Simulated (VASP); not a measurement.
# HfB (Fm-3m) in VASP: relaxation of cell and atoms with PBE

Aim: the relaxation of cell and atoms of HfB with PBE.

All numbers are computed with VASP 6.6.1; they aren't measurements. Logs are shortened: lines on timing, memory, paths and dates and some standing lists are left out, and cuts for length are marked.

## (1) The cell of the first run

The structure is cubic, space group Fm-3m (No. 225). The conventional cell has a = 4.834 Å, b = 4.834 Å, c = 4.834 Å, α = 90.00°, β = 90.00°, γ = 90.00°. Hf (site symmetry m-3m) has 6 B at 2.42 Å within 3.2 Å. Within 3.2 Å of B (site symmetry m-3m) lie 6 Hf at 2.42 Å.

## (2) Relaxation of cell and atoms, PBE

File INCAR:

```
PREC = Accurate
ENCUT = 500
EDIFF = 1E-7
ISMEAR = -1
SIGMA = 0.1
LREAL = False
LASPH = True
NELM = 120
ALGO = Normal
ISIF = 3
LWAVE = False
LCHARG = False
GGA = PE
IBRION = 2
NSW = 60
EDIFFG = -0.03
GGA_COMPAT = False
NELMIN = 4
```

File KPOINTS:

```
Automatic mesh
0
Gamma
  9 9 9
```

File POSCAR:

```
HfB
1.0
    0.0000000000      2.4168589667      2.4168589667
    2.4168589667      0.0000000000      2.4168589667
    2.4168589667      2.4168589667      0.0000000000
Hf B
1 1
Direct
    0.0000000000      0.0000000000      0.0000000000
    0.5000000000      0.5000000000      0.5000000000
```

Potentials or basis: VASP PAW PBE potentials, release 64 (Hf_pv, B).

On the command line:

```console
$ cat potpaw_PBE.64/Hf_pv/POTCAR potpaw_PBE.64/B/POTCAR > POTCAR
$ mpirun -np 1 vasp_std > vasp.out
```

OUTCAR:

```text
PREC = Accurate
   ENCUT = 500
   EDIFF = 1E-7
   ISMEAR = -1
   LREAL = False
   LASPH = True
   NELM = 120
   ISIF = 3
   GGA = PE
   IBRION = 2
   NSW = 60
   EDIFFG = -0.03
   NELMIN = 4

 ion  position               nearest neighbor table
   1  0.000  0.000  0.000-   2 2.42   2 2.42   2 2.42   2 2.42   2 2.42   2 2.42
   2  0.500  0.500  0.500-   1 2.42   1 2.42   1 2.42   1 2.42   1 2.42   1 2.42

  LATTYP: Found a face centered cubic cell.
 ALAT       =     4.8337179334

  Lattice vectors:

 A1 = (   0.0000000000,   2.4168589667,   2.4168589667)
 A2 = (   2.4168589667,   0.0000000000,   2.4168589667)
 A3 = (   2.4168589667,   2.4168589667,   0.0000000000)

Analysis of symmetry for initial positions (statically):
=====================================================================
 Subroutine PRICEL returns:
 Original cell was already a primitive cell.

 Routine SETGRP: Setting up the symmetry group for a
 face centered cubic supercell.

 Subroutine GETGRP returns: Found 48 space group operations
 (whereof 48 operations were pure point group operations)
 out of a pool of 48 trial point group operations.

The static configuration has the point symmetry O_h .

Analysis of symmetry for dynamics (positions and initial velocities):
=====================================================================
 Subroutine PRICEL returns:
 Original cell was already a primitive cell.

 Routine SETGRP: Setting up the symmetry group for a
 face centered cubic supercell.

 Subroutine GETGRP returns: Found 48 space group operations
 (whereof 48 operations were pure point group operations)
 out of a pool of 48 trial point group operations.

The dynamic configuration has the point symmetry O_h .

 Subroutine INISYM returns: Found 48 space group operations
 (whereof 48 operations are pure point group operations),
 and found     1 'primitive' translations

----------------------------------------------------------------------------------------

                                     Primitive cell

  volume of cell :      28.2347

  direct lattice vectors                    reciprocal lattice vectors
     0.000000000  2.416858967  2.416858967    -0.206880090  0.206880090  0.206880090
     2.416858967  0.000000000  2.416858967     0.206880090 -0.206880090  0.206880090
     2.416858967  2.416858967  0.000000000     0.206880090  0.206880090 -0.206880090

  length of vectors
     3.417954729  3.417954729  3.417954729     0.358326827  0.358326827  0.358326827

  position of ions in fractional coordinates (direct lattice)
     0.000000000  0.000000000  0.000000000
     0.500000000  0.500000000  0.500000000

  ion indices of the primitive-cell ions
   primitive index   ion index
                 1           1
                 2           2

----------------------------------------------------------------------------------------

 KPOINTS: Automatic mesh

Automatic generation of k-mesh.
 Grid dimensions read from file:
 generate k-points for:    9    9    9

 Generating k-lattice:

  Cartesian coordinates                     Fractional coordinates (reciprocal lattice)
    -0.022986677  0.022986677  0.022986677     0.111111111  0.000000000  0.000000000
     0.022986677 -0.022986677  0.022986677     0.000000000  0.111111111  0.000000000
     0.022986677  0.022986677 -0.022986677     0.000000000  0.000000000  0.111111111

  Length of vectors
     0.039814092  0.039814092  0.039814092

  Shift w.r.t. Gamma in fractional coordinates (k-lattice)
     0.000000000  0.000000000  0.000000000

 Subroutine IBZKPT returns following result:
 ===========================================

 Found     35 irreducible k-points:

 Following reciprocal coordinates:
            Coordinates               Weight
  0.000000  0.000000  0.000000      1.000000
  0.111111  0.000000  0.000000      8.000000
  0.222222  0.000000  0.000000      8.000000
  0.333333  0.000000  0.000000      8.000000
  0.444444  0.000000  0.000000      8.000000
  0.111111  0.111111  0.000000      6.000000
[... 16 lines left out ...]
 -0.333333  0.333333  0.000000     12.000000
  0.444444  0.444444  0.000000      6.000000
 [... further k-points ...]
   k-points           NKPTS =     35   k-points in BZ     NKDIM =     35   number of bands    NBANDS=     10
   number of dos      NEDOS =    301   number of ions     NIONS =      2
   total plane-waves  NPLWV =  21952
   dimension x,y,z NGX =    28 NGY =   28 NGZ =   28
   dimension x,y,z NGXF=    56 NGYF=   56 NGZF=   56
   ions per type =               1   1
   NGX,Y,Z   is equivalent  to a cutoff of  13.62, 13.62, 13.62 a.u.
   NGXF,Y,Z  is equivalent  to a cutoff of  27.24, 27.24, 27.24 a.u.
 SYSTEM =  unknown system
   PREC   = accura    normal or accurate (medium, high low for compatibility)
   ISTART =      0    job   : 0-new  1-cont  2-samecut
   ICHARG =      2    charge: 1-file 2-atom 10-const
   ISPIN  =      1    spin polarized calculation?
   LNONCOLLINEAR =      F non collinear calculations
   LSORBIT =      F    spin-orbit coupling
   LASPH  =      T    aspherical Exc in radial PAW
   ENCUT  =  500.0 eV  36.75 Ry    6.06 a.u.   6.23  6.23  6.23*2*pi/ulx,y,z
   NELM   =    120;   NELMIN=  4; NELMDL= -5     # of ELM steps
   EDIFF  = 0.1E-06   stopping-criterion for ELM
   LREAL  =      F    real-space projection
   EDIFFG = -.3E-01   stopping-criterion for IOM
   NSW    =     60    number of steps for IOM
   IBRION =      2    ionic relax: 0-MD 1-quasi-New 2-CG
   NFREE  =      1    steps in history (QN), initial steepest desc. (CG)
   ISIF   =      3    stress and relaxation
   ISYM   =      2    0-nonsym 1-usesym 2-fastsym
   POTIM  = 0.5000    time-step for ionic-motion
   TEBEG  =    0.0;   TEEND  =   0.0 temperature during run
   PSTRESS=    0.0 pullay stress
   NELECT =      13.0000    total number of electrons
   NUPDOWN=      -1.0000    fix difference up-down
   EMIN   =  10.00;   EMAX   =-10.00  energy-range for DOS
   EFERMI =   0.00;   METHOD = LEGACY
   ISMEAR =    -1;   SIGMA  =   0.10  broadening in eV -4-tet -1-fermi 0-gaus
   EFERMI_NEDOS =   21; number of points for ismear=-14 and -15
   IALGO  =     38    algorithm
   IMIX   =      4    mixing-type and parameters
     AMIX     =   0.40;   BMIX     =  1.00
     AMIX_MAG =   1.60;   BMIX_MAG =  1.00
  volume/ion in A,a.u.               =      14.12        95.27
  Fermi-wavevector in a.u.,A,eV,Ry     =   1.264138  2.388875 21.742736  1.598046
  Thomas-Fermi vector in A             =   2.397459
   LORBIT       =      0    0 simple, 1 ext, 2 COOP (PROOUT), +10 PAW based schemes
   GGA     = PE    functional components
   LHFCALC =     F    Hartree Fock is set to
   AEXX    =    0.0000 exact exchange contribution
   IVDW    =     0    specifies the selected vdW correction
   LEPSILON=     F    determine dielectric tensor
   LRPA    =     F    only Hartree local field effects (RPA)
 conjugate gradient relaxation of ions
 non-spin polarized calculation
  energy-cutoff  :      500.00
  volume of cell :       28.23
 maximum number of plane-waves:       745
 NGX is ok and might be reduce to    28
   NGX = 13   NGY = 13   NGZ = 13

 number of electron      13.0000001 magnetization

 Free energy of the ion-electron system (eV)
  ---------------------------------------------------
  ext. energy  EPLUGINS =         0.00000000
  ---------------------------------------------------
  free energy    TOTEN  =       -17.48200887 eV

  energy without entropy =      -17.44998223  energy(sigma->0) =      -17.46599555

 E-fermi :   4.3017     XC(G=0): -11.6693

 val. band max:        4.2856424431   @ k =   0.3333   0.1111   0.0000
 cond. band min:       4.3838751911   @ k =   0.4444   0.2222   0.0000
 fundamental gap:      0.0982327480
 Fermi energy:         4.3016656022

 k-point     1 :       0.0000    0.0000    0.0000
  band No.  band energies     occupation
      1     -24.7291      2.00000
      2     -24.7291      2.00000
      3     -24.7291      2.00000
      4      -4.8358      2.00000
      5       6.3380      0.00000
      6       6.3380      0.00000
      7       6.3380      0.00000
      8       7.8574      0.00000
      9       7.8574      0.00000
     10       7.8574      0.00000

 k-point     2 :       0.1111    0.0000    0.0000
  band No.  band energies     occupation
      1     -24.7826      2.00000
      2     -24.7349      2.00000
      3     -24.7349      2.00000
      4      -4.5365      2.00000
      5       5.3477      0.00006
      6       5.8561      0.00000
      7       5.8561      0.00000
      8       6.9580      0.00000
      9       6.9580      0.00000
     10       8.2919      0.00000

 k-point     3 :       0.2222    0.0000    0.0000
  band No.  band energies     occupation
      1     -24.9153      2.00000
      2     -24.7497      2.00000
      3     -24.7497      2.00000
      4      -3.6949      2.00000
      5       3.7127      1.99448
      6       4.5920      0.10397
      7       4.5920      0.10397
      8       7.6344      0.00000
      9       7.6344      0.00000
     10       8.7323      0.00000

 k-point     4 :       0.3333    0.0000    0.0000
  band No.  band energies     occupation
      1     -25.0619      2.00000
      2     -24.7663      2.00000
      3     -24.7663      2.00000
      4      -2.4598      2.00000
      5       2.0735      2.00000
      6       3.6715      1.99634
      7       3.6715      1.99634
      8       8.7521      0.00000
      9       8.7521      0.00000
     10       9.3206      0.00000

 k-point     5 :       0.4444    0.0000    0.0000
  band No.  band energies     occupation
      1     -25.1552      2.00000
      2     -24.7772      2.00000
      3     -24.7772      2.00000
      4      -1.0164      2.00000
      5       0.5087      2.00000
      6       3.2017      1.99997
      7       3.2017      1.99997
      8       9.7705      0.00000
      9       9.7705      0.00000
     10      10.3572      0.00000

 k-point     6 :       0.1111    0.1111    0.0000
  band No.  band energies     occupation
      1     -24.7788      2.00000
      2     -24.7477      2.00000
      3     -24.7477      2.00000
      4      -4.4417      2.00000
      5       5.1092      0.00062
      6       5.8546      0.00000
      7       5.9084      0.00000
      8       5.9084      0.00000
      9       8.1678      0.00000
     10       8.8088      0.00000
[... 183 lines left out ...]
 k-point    21 :       0.4444    0.3333    0.0000
  band No.  band energies     occupation
      1     -25.0818      2.00000
      2     -24.8837      2.00000
      3     -24.8615      2.00000
      4      -1.9913      2.00000
      5       2.3472      2.00000
      6       3.5157      1.99923
      7       5.4445      0.00002
      8       6.2408      0.00000
      9      10.1116      0.00000
     10      11.1018      0.00000

 k-point    22 :      -0.4444    0.3333    0.0000
  band No.  band energies     occupation
      1     -25.0792      2.00000
      2     -24.9479      2.00000
      3     -24.8530      2.00000
      4      -1.4940      2.00000
      5       2.2454      2.00000
      6       3.0421      1.99999
      7       4.6513      0.05882
      8       6.8447      0.00000
      9      10.4411      0.00000
     10      11.0038      0.00000

 k-point    23 :      -0.3333    0.3333    0.0000
  band No.  band energies     occupation
      1     -25.0226      2.00000
      2     -25.0146      2.00000
      3     -24.8260      2.00000
      4      -1.0014      2.00000
      5       1.4708      2.00000
      6       2.9274      2.00000
      7       3.9684      1.93110
      8       8.0116      0.00000
      9       9.6824      0.00000
     10      11.1714      0.00000

 k-point    24 :       0.4444    0.4444    0.0000
  band No.  band energies     occupation
      1     -25.1179      2.00000
      2     -24.8821      2.00000
      3     -24.8821      2.00000
      4      -2.0924      2.00000
      5       2.8444      2.00000
      6       3.5710      1.99866
      7       6.1595      0.00000
      8       6.1595      0.00000
      9       9.6181      0.00000
     10      11.1332      0.00000

 [... further k-points ...]

------------------------ aborting loop because EDIFF is reached ----------------------------------------

  FORCE on cell =-STRESS in cart. coord.  units (eV):
  Direction    XX          YY          ZZ          XY          YZ          ZX
  --------------------------------------------------------------------------------------
  -------------------------------------------------------------------------------------
  Total        0.0240227      0.0240227      0.0240227     -0.0000000      0.0000000      0.0000000
  in kB        1.3631680      1.3631680      1.3631680     -0.0000000      0.0000000      0.0000000
  external PRESSURE =       1.3631680 kB  Pullay stress =       0.0000000 kB

 VOLUME and BASIS-vectors are now :
 -----------------------------------------------------------------------------
  energy-cutoff  :      500.00
  volume of cell :       28.23
      direct lattice vectors                 reciprocal lattice vectors
     0.000000000  2.416858967  2.416858967    -0.206880090  0.206880090  0.206880090
     2.416858967  0.000000000  2.416858967     0.206880090 -0.206880090  0.206880090
     2.416858967  2.416858967  0.000000000     0.206880090  0.206880090 -0.206880090

 POSITION                                       TOTAL-FORCE (eV/Angst)
 -----------------------------------------------------------------------------------
      0.00000      0.00000      0.00000         0.000000      0.000000      0.000000
      2.41686      2.41686      2.41686         0.000000     -0.000000      0.000000
 -----------------------------------------------------------------------------------
    total drift:                               -0.000000      0.000000      0.000000

  FREE ENERGIE OF THE ION-ELECTRON SYSTEM (eV)
  ---------------------------------------------------
  free  energy   TOTEN  =       -17.4820088723 eV

  energy  without entropy=      -17.4499822317  energy(sigma->0) =      -17.46599555

 reached required accuracy - stopping structural energy minimisation
```

Run time: 7.5 s. Hardware: 1 thread of Intel Xeon 8481C, shared host; peak memory 0.16 GiB.

What came out:

```yaml
Free_energy: -17.4820 eV
Pressure_after_relaxing: 0.1 GPa
Band_gap_on_the_k_mesh: zero (an odd number of electrons rules out a gap without spin polarisation)
```

Final structure:
```
Hf B
1.0
     0.00000    2.41686    2.41686
     2.41686    0.00000    2.41686
     2.41686    2.41686    0.00000
Hf B
1 1
Direct
  0.00000 0.00000 0.00000
  0.50000 0.50000 0.50000
```

Caveat: the relaxation stopped at its first step, so nothing moved; spin-orbit coupling is left out, which moves the levels of the heavy elements; an odd number of electrons without spin polarisation forces a metal; a magnetic or distorted state may lie lower.

The gap in the log of VASP goes by the Fermi energy; the results here count the filled bands.